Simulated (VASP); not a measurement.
# CdS: single point with PBE

CdS:

```
Cd S
1.0
     4.06700    0.00000    0.00000
    -2.03350    3.52213    0.00000
     0.00000    0.00000    7.01479
Cd S
2 2
Direct
  0.33333 0.66667 0.00000
  0.66667 0.33333 0.50000
  0.33333 0.66667 0.37500
  0.66667 0.33333 0.87500
```

```yaml
Program: VASP 6.6.1
Task: single point
Functional: PBE
Potentials_or_basis: VASP PAW PBE potentials, release 64 (Cd, S)
Cutoff: 500 eV
k_mesh: 6 × 6 × 4
Occupations: gaussian, width 0.05 eV
Spin: no spin polarisation
```

```
Pressure               : 2.7 GPa
Largest force          : 0.341 eV/Å
Band gap on the k mesh : 1.10 eV
```

Forces in eV/Å, atoms in the order of the input:
```
Cd   0.000  0.000  0.341
Cd   0.000  0.000  0.341
S    0.000  0.000 -0.341
S    0.000  0.000 -0.341
```

Stress tensor (GPa, compression positive):
```
 4.46  0.00  0.00
 0.00  4.46  0.00
 0.00  0.00 -0.92
```

Levels at points of the mesh, in eV from the valence-band top:
| k point | band 14 | band 15 | band 16 | band 17 | band 18 | band 19 | band 20 | band 21 | band 22 | band 23 |
| --- | --- | --- | --- | --- | --- | --- | --- | --- | --- | --- |
| (0.00, 0.00, 0.00) | -0.62 | -0.62 | -0.24 | 0.00 | 0.00 | 1.10 | 3.02 | 6.22 | 6.67 | 6.67 |
| (0.50, 0.00, 0.00) | -3.66 | -2.63 | -1.75 | -1.35 | -0.82 | 3.55 | 4.04 | 4.85 | 5.96 | 7.09 |
| (0.00, 0.00, 0.50) | -2.63 | -0.32 | -0.32 | -0.32 | -0.32 | 2.85 | 2.85 | 5.91 | 5.91 | 7.01 |
| (0.50, 0.00, 0.50) | -4.16 | -1.50 | -1.50 | -1.31 | -1.31 | 3.32 | 3.32 | 5.27 | 5.27 | 7.80 |

Run time: 34 s on 1 thread of Intel Xeon 8481C, on a shared host, peak memory 0.22 GiB.

Caveat: the stress differs along the axes, from -1 to 4 GPa. Expect the measured gap to be larger: semilocal functionals such as PBE lack the derivative discontinuity.
